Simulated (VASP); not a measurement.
Crystal: Sn3Se.

```
Se Sn
1.0
     4.55000    0.00000    0.00000
     0.00000    4.55000    0.00000
     0.00000    0.00000    4.55000
Se Sn
1 3
Direct
  0.00000 0.00000 0.00000
  0.00000 0.50000 0.50000
  0.50000 0.00000 0.50000
  0.50000 0.50000 0.00000
```

```yaml
Program: VASP 6.6.1
Task: relaxation of cell and atoms
Functional: PBE
Dispersion: D3(BJ)
Potentials_or_basis: VASP PAW PBE potentials, release 64 (Se, Sn_d)
Cutoff: 500 eV
k_mesh: 5 × 5 × 5
Occupations: gaussian, width 0.05 eV
Spin: no spin polarisation
```

At the start: pressure 5.8 GPa; volume 23.55 Å³/atom.

Q: Where does the relaxation end?

A: Over 3 steps the energy falls by 37.6 meV/atom and the volume is 25.82 Å³/atom (+9.6 %); space group Pm-3m (No. 221, to 0.1 Å) before and after.

The path:
| step | energy change (eV) | largest force (eV/Å) | pressure (GPa) | volume (Å³) |
| --- | --- | --- | --- | --- |
| 1 | 0.0000 | 0.0000 | 5.80 | 94.20 |
| 2 | -0.1383 | 0.0000 | -1.34 | 106.31 |
| 3 | -0.1505 | 0.0000 | 0.06 | 103.28 |

Final structure:
```
CELL_PARAMETERS angstrom
4.69175 0.00000 0.00000
0.00000 4.69175 0.00000
0.00000 0.00000 4.69175
ATOMIC_POSITIONS crystal
Se 0.00000 0.00000 0.00000
Sn 0.00000 0.50000 0.50000
Sn 0.50000 0.00000 0.50000
Sn 0.50000 0.50000 0.00000
```

The PBE+D3(BJ) cell relaxation behind this (4 atoms in its input) took 64 s (wall time) on one MPI rank of Intel Xeon (Emerald Rapids). Command: `mpirun -np 1 vasp_std > vasp.out`. The host was shared with other jobs.
